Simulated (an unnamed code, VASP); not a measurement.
## One calculation of Cd, two programs

Contents of INCAR:

```
SYSTEM = Cd
PREC = Accurate
ENCUT = 600
EDIFF = 1E-6
ISMEAR = 0
SIGMA = 0.1
LREAL = .False.
LASPH = .True.
NELM = 80
ALGO = Fast
ISIF = 3
LWAVE = .False.
LCHARG = .False.
GGA = PE
IBRION = 2
NSW = 100
EDIFFG = -0.01
```

The input KPOINTS:

```
regular mesh
0
Gamma
  24 24 24
  0 0 0
```

The input POSCAR:

```
Cd
1.0
    0.0000000000      2.8078054806      2.9571940416
    1.4424089514      0.0000000000      2.9571940416
    1.4424089514      2.8078054806      0.0000000000
Cd
1
Direct
    0.5000000000      0.5000000000      0.5000000000
```

Input for the unnamed code:

```yaml
crystal:
  lattice:
    - [0.0, 2.8078054806, 2.9571940416]
    - [1.4424089514, 0.0, 2.9571940416]
    - [1.4424089514, 2.8078054806, 0.0]
  atoms:
    - { symbol: Cd, position: [0.5, 0.5, 0.5] }
basis:
  ecutwfc: 420
kpoints:
  mp_grid: { grid: [24, 24, 24] }
hamiltonian:
  xc: pbe
scf:
  occupations: { method: gaussian, width: 0.1 }
output:
  forces: true
  stress: true
  eigenvalues: true
relax:
  adjacent_minimum: "off"
  f_tol: 0.01
  max_steps: 80
  cell: { stress_tol: 0.05 }
```

Alike in both runs: task relaxation of cell and atoms; functional PBE; k mesh 24 × 24 × 24; occupations gaussian, width 0.1 eV; no spin polarisation.

|  | VASP | unnamed code |
| --- | --- | --- |
| version | VASP 6.6.1 | unnamed code |
| potentials or method | VASP PAW PBE potentials, release 64 (Cd) | scalar-relativistic, plane waves, PAW |
| plane-wave cutoff (eV) | 600 | 420 |
| valence electrons in the cell | 12 | 20 |

```tsv
	VASP	unnamed code	unnamed code less VASP
gap on the k mesh at the Fermi level, each at its own relaxed structure (eV)	none	none	-
relaxed volume (Å³/atom)	23.36	23.31	-0.049
relaxed length of the cell vector where the two differ most in proportion (Å)	3.177	3.175	-0.0015
```

A gap of «none» marks a metal or a gap that the smearing closes. VASP's potentials hold 12 valence electrons a cell and the unnamed code's 20, so a difference there can come from the potentials and not from the codes.
